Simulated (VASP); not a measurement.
# OF2 (Pnma) in VASP: electric field gradients with PBE

Aim: the electric field gradients of OF2 with PBE.

All numbers are computed with VASP 6.6.1; they aren't measurements. Logs are shortened: lines on timing, memory, paths and dates and some standing lists are left out, and cuts for length are marked.

### Step 1. The cell of the first run

It takes space group Pnma (No. 62, orthorhombic). Conventional cell: a = 9.581 Å, b = 3.150 Å, c = 5.411 Å, α = 90.00°, β = 90.00°, γ = 90.00°. O (site symmetry m) has 2 F at 1.42 Å within 1.9 Å. F (site symmetry m) has 1 O at 1.42 Å within 1.9 Å. Within 1.9 Å of F (site symmetry m) lie 1 O at 1.42 Å.

### Step 2. Electric field gradients, PBE

The input, INCAR:

```
SYSTEM = OF2
PREC = Accurate
ENCUT = 520
EDIFF = 1E-8
ISMEAR = -1
SIGMA = 0.05
LREAL = .False.
LASPH = .True.
NELM = 100
ALGO = Fast
ISIF = 2
LWAVE = .False.
LCHARG = .False.
GGA = PE
LEFG = .True.
NBANDS = 52
```

The input, KPOINTS:

```
Automatic mesh
0
Gamma
  4 10 6
  0 0 0
```

The input, POSCAR:

```
OF2
1.0
    9.5807929700      0.0000000000      0.0000000000
    0.0000000000      3.1497532700      0.0000000000
    0.0000000000      0.0000000000      5.4113425600
O F
4 8
Direct
    0.3804186100      0.2500000000      0.9189550700
    0.8804186100      0.2500000000      0.5810449300
    0.6195813900      0.7500000000      0.0810449300
    0.1195813900      0.7500000000      0.4189550700
    0.9531970000      0.2500000000      0.8090997200
    0.4531970000      0.2500000000      0.6909002800
    0.0468030000      0.7500000000      0.1909002800
    0.5468030000      0.7500000000      0.3090997200
    0.2382695000      0.2500000000      0.8479408900
    0.7382695000      0.2500000000      0.6520591100
    0.7617305000      0.7500000000      0.1520591100
    0.2617305000      0.7500000000      0.3479408900
```

Potentials or basis: VASP PAW PBE potentials, release 64 (O, F).

Launch:

```bash
> cat potpaw_PBE.64/O/POTCAR potpaw_PBE.64/F/POTCAR > POTCAR
> mpirun -np 1 vasp_std > vasp.out
```

OUTCAR:

```text
SYSTEM = OF2
   PREC = Accurate
   ENCUT = 520
   EDIFF = 1E-8
   ISMEAR = -1
   LREAL = .False.
   LASPH = .True.
   NELM = 100
   ISIF = 2
   GGA = PE

 ion  position               nearest neighbor table
   1  0.380  0.250  0.919-   9 1.42   6 1.42
   2  0.880  0.250  0.581-  10 1.42   5 1.42
   3  0.620  0.750  0.081-  11 1.42   8 1.42
   4  0.120  0.750  0.419-  12 1.42   7 1.42
   5  0.953  0.250  0.809-   2 1.42
   6  0.453  0.250  0.691-   1 1.42
   7  0.047  0.750  0.191-   4 1.42
   8  0.547  0.750  0.309-   3 1.42
   9  0.238  0.250  0.848-   1 1.42
  10  0.738  0.250  0.652-   2 1.42
  11  0.762  0.750  0.152-   3 1.42
  12  0.262  0.750  0.348-   4 1.42

  LATTYP: Found a simple orthorhombic cell.
 ALAT       =     3.1497532700
 B/A-ratio  =     1.7180210944
 C/A-ratio  =     3.0417598297

  Lattice vectors:

 A1 = (   0.0000000000,   3.1497532700,   0.0000000000)
 A2 = (   0.0000000000,   0.0000000000,   5.4113425600)
 A3 = (   9.5807929700,   0.0000000000,   0.0000000000)

Analysis of symmetry for initial positions (statically):
=====================================================================
 Subroutine PRICEL returns:
 Original cell was already a primitive cell.

 Routine SETGRP: Setting up the symmetry group for a
 simple orthorhombic supercell.

 Subroutine GETGRP returns: Found  8 space group operations
 (whereof  2 operations were pure point group operations)
 out of a pool of  8 trial point group operations.

The static configuration has the point symmetry S_2 .
 The point group associated with its full space group is D_2h.

Analysis of symmetry for dynamics (positions and initial velocities):
=====================================================================
 Subroutine PRICEL returns:
 Original cell was already a primitive cell.

 Routine SETGRP: Setting up the symmetry group for a
 simple orthorhombic supercell.

 Subroutine GETGRP returns: Found  8 space group operations
 (whereof  2 operations were pure point group operations)
 out of a pool of  8 trial point group operations.

The dynamic configuration has the point symmetry S_2 .
 The point group associated with its full space group is D_2h.

 Subroutine INISYM returns: Found  8 space group operations
 (whereof  2 operations are pure point group operations),
 and found     1 'primitive' translations

----------------------------------------------------------------------------------------

                                     Primitive cell

  volume of cell :     163.2988

  direct lattice vectors                    reciprocal lattice vectors
     9.580792970  0.000000000  0.000000000     0.104375494  0.000000000  0.000000000
     0.000000000  3.149753270  0.000000000     0.000000000  0.317485185  0.000000000
     0.000000000  0.000000000  5.411342560     0.000000000  0.000000000  0.184797024

  length of vectors
     9.580792970  3.149753270  5.411342560     0.104375494  0.317485185  0.184797024

  position of ions in fractional coordinates (direct lattice)
     0.380418610  0.250000000  0.918955070
     0.880418610  0.250000000  0.581044930
     0.619581390  0.750000000  0.081044930
     0.119581390  0.750000000  0.418955070
     0.953197000  0.250000000  0.809099720
     0.453197000  0.250000000  0.690900280
     0.046803000  0.750000000  0.190900280
     0.546803000  0.750000000  0.309099720
     0.238269500  0.250000000  0.847940890
     0.738269500  0.250000000  0.652059110
     0.761730500  0.750000000  0.152059110
     0.261730500  0.750000000  0.347940890

  ion indices of the primitive-cell ions
   primitive index   ion index
                 1           1
                 2           2
                 3           3
[... 101 lines left out ...]
     AMIX_MAG =   1.60;   BMIX_MAG =  1.00
  volume/ion in A,a.u.               =      13.61        91.83
  Fermi-wavevector in a.u.,A,eV,Ry     =   1.290557  2.438799 22.661008  1.665537
  Thomas-Fermi vector in A             =   2.422381
   LORBIT       =      0    0 simple, 1 ext, 2 COOP (PROOUT), +10 PAW based schemes
   GGA     = PE    functional components
   LHFCALC =     F    Hartree Fock is set to
   AEXX    =    0.0000 exact exchange contribution
   IVDW    =     0    specifies the selected vdW correction
   LEPSILON=     F    determine dielectric tensor
   LRPA    =     F    only Hartree local field effects (RPA)
 non-spin polarized calculation
 RMM-DIIS sequential band-by-band and
  energy-cutoff  :      520.00
  volume of cell :      163.30
 maximum number of plane-waves:      4432
 NGX is ok and might be reduce to    72
   NGX = 35   NGY = 11   NGZ = 21

 number of electron      79.9999968 magnetization

 Free energy of the ion-electron system (eV)
  ---------------------------------------------------
  ext. energy  EPLUGINS =         0.00000000
  ---------------------------------------------------
  free energy    TOTEN  =       -34.03793377 eV

  energy without entropy =      -34.03793377  energy(sigma->0) =      -34.03793377

 E-fermi :  -1.1623     XC(G=0):  -8.3204

 val. band max:       -2.2783545755   @ k =   0.0000   0.0000   0.0000
 cond. band min:       0.1880364553   @ k =   0.0000   0.0000   0.5000
 fundamental gap:      2.4663910308
 Fermi energy:        -1.1622825011

 k-point     1 :       0.0000    0.0000    0.0000
  band No.  band energies     occupation
      1     -28.8559      2.00000
      2     -28.7483      2.00000
      3     -28.7289      2.00000
      4     -28.6828      2.00000
      5     -26.0269      2.00000
      6     -25.9524      2.00000
[... 1309 lines left out ...]
     51       9.1377      0.00000
     52       9.1452      0.00000

 [... further k-points ...]

------------------------ aborting loop because EDIFF is reached ----------------------------------------

  FORCE on cell =-STRESS in cart. coord.  units (eV):
  Direction    XX          YY          ZZ          XY          YZ          ZX
  --------------------------------------------------------------------------------------
  -------------------------------------------------------------------------------------
  Total        5.0157929      1.6588383      3.4570732      0.0000000      0.0000000      0.0000000
  in kB       49.2115627     16.2753985     33.9184608      0.0000000      0.0000000      0.0000000
  external PRESSURE =      33.1351406 kB  Pullay stress =       0.0000000 kB

 VOLUME and BASIS-vectors are now :
 -----------------------------------------------------------------------------
  energy-cutoff  :      520.00
  volume of cell :      163.30
      direct lattice vectors                 reciprocal lattice vectors
     9.580792970  0.000000000  0.000000000     0.104375494  0.000000000  0.000000000
     0.000000000  3.149753270  0.000000000     0.000000000  0.317485185  0.000000000
     0.000000000  0.000000000  5.411342560     0.000000000  0.000000000  0.184797024

 POSITION                                       TOTAL-FORCE (eV/Angst)
 -----------------------------------------------------------------------------------
      3.64471      0.78744      4.97278         0.142703     -0.000000      0.380307
      8.43511      0.78744      3.14423         0.142703     -0.000000     -0.380307
      5.93608      2.36231      0.43856        -0.142703     -0.000000     -0.380307
      1.14568      2.36231      2.26711        -0.142703     -0.000000      0.380307
      9.13238      0.78744      4.37832         0.289038     -0.000000      0.358558
      4.34199      0.78744      3.73870         0.289038     -0.000000     -0.358558
      0.44841      2.36231      1.03303        -0.289038      0.000000     -0.358558
      5.23881      2.36231      1.67264        -0.289038      0.000000      0.358558
      2.28281      0.78744      4.58850        -0.448767      0.000000     -0.044437
      7.07321      0.78744      3.52852        -0.448767     -0.000000      0.044437
      7.29798      2.36231      0.82284         0.448767     -0.000000      0.044437
      2.50759      2.36231      1.88283         0.448767     -0.000000     -0.044437
 -----------------------------------------------------------------------------------
    total drift:                               -0.000000     -0.000000      0.000000

  FREE ENERGIE OF THE ION-ELECTRON SYSTEM (eV)
  ---------------------------------------------------
  free  energy   TOTEN  =       -34.0379337741 eV

  energy  without entropy=      -34.0379337740  energy(sigma->0) =      -34.03793377

 Electric field gradients (V/A^2)
---------------------------------------------------------------------
 ion       V_xx      V_yy      V_zz      V_xy      V_xz      V_yz
---------------------------------------------------------------------
   1     279.362  -467.582   188.220    -0.000   -45.985     0.000
   2     279.362  -467.582   188.220    -0.000    45.985    -0.000
   3     279.362  -467.582   188.220     0.000   -45.985    -0.000
   4     279.362  -467.582   188.220     0.000    45.985    -0.000
   5     -20.313  -283.099   303.412    -0.000   302.035    -0.000
   6     -20.313  -283.099   303.412     0.000  -302.035    -0.000
   7     -20.313  -283.099   303.412    -0.000   302.035    -0.000
   8     -20.313  -283.099   303.412    -0.000  -302.035    -0.000
   9     443.554  -284.285  -159.269    -0.000   165.193     0.000
  10     443.554  -284.285  -159.269    -0.000  -165.193    -0.000
  11     443.554  -284.285  -159.269    -0.000   165.193    -0.000
  12     443.554  -284.285  -159.269    -0.000  -165.193     0.000
---------------------------------------------------------------------

 Electric field gradients after diagonalization (V/A^2)
 (convention: |V_zz| > |V_xx| > |V_yy|)
----------------------------------------------------------------------
 ion       V_xx      V_yy      V_zz     asymmetry (V_yy - V_xx)/ V_zz
----------------------------------------------------------------------
   1     298.532   169.051  -467.582       0.277
   2     298.532   169.051  -467.582       0.277
   3     298.532   169.051  -467.582       0.277
   4     298.532   169.051  -467.582       0.277
   5    -283.099  -201.123   484.222       0.169
   6    -283.099  -201.123   484.222       0.169
   7    -283.099  -201.123   484.222       0.169
   8    -283.099  -201.123   484.222       0.169
   9    -284.285  -201.570   485.854       0.170
  10    -284.285  -201.570   485.854       0.170
  11    -284.285  -201.570   485.854       0.170
  12    -284.285  -201.570   485.854       0.170
----------------------------------------------------------------------

           NMR quadrupolar parameters

 Cq : quadrupolar parameter    Cq=e*Q*V_zz/h
 eta: asymmetry parameters     (V_yy - V_xx)/ V_zz
 Q  : nuclear electric quadrupole moment in mb (millibarn)
----------------------------------------------------------------------
 ion       Cq(MHz)       eta       Q (mb)
----------------------------------------------------------------------
   1      -1.131       0.277       1.000
   2      -1.131       0.277       1.000
   3      -1.131       0.277       1.000
   4      -1.131       0.277       1.000
   5       1.171       0.169       1.000
   6       1.171       0.169       1.000
   7       1.171       0.169       1.000
   8       1.171       0.169       1.000
   9       1.175       0.170       1.000
  10       1.175       0.170       1.000
  11       1.175       0.170       1.000
  12       1.175       0.170       1.000
----------------------------------------------------------------------
```

Run time: 6.6 min. Hardware: 1 thread of AMD EPYC 9R45 (Zen 5), shared host; peak memory 0.48 GiB.

Results:

```
Free energy                             : -34.0379 eV
Pressure                                : 3.3 GPa
Largest force                           : 0.461 eV/Å
Band gap on the k mesh                  : 2.47 eV (least direct gap 2.55 eV)
Largest electric field gradient by atom : O -467.6; F +484.2, +485.9 (each value once) V/Å²
```

Forces in eV/Å, atoms in the order of the input:
```
O    0.143  0.000  0.380
O    0.143  0.000 -0.380
O   -0.143  0.000 -0.380
O   -0.143  0.000  0.380
F    0.289  0.000  0.359
F    0.289  0.000 -0.359
F   -0.289  0.000 -0.359
F   -0.289  0.000  0.359
F   -0.449  0.000 -0.044
F   -0.449  0.000  0.044
F    0.449  0.000  0.044
F    0.449  0.000 -0.044
```

Electric field gradients, principal values (V/Å²):
```
atom     least    middle  greatest (by size)
 1 O   169.051   298.532            -467.582
 2 O   169.051   298.532            -467.582
 3 O   169.051   298.532            -467.582
 4 O   169.051   298.532            -467.582
 5 F  -201.123  -283.099             484.222
 6 F  -201.123  -283.099             484.222
 7 F  -201.123  -283.099             484.222
 8 F  -201.123  -283.099             484.222
 9 F  -201.570  -284.285             485.854
10 F  -201.570  -284.285             485.854
11 F  -201.570  -284.285             485.854
12 F  -201.570  -284.285             485.854
```

Caveat: the cell stands under pressure; this functional lacks dispersion, which holds the molecules together, so the pressure and a relaxed volume are unreliable; without QUAD_EFG the Cq values of the log hold for a quadrupole moment of 1 mb, not for the nuclei.
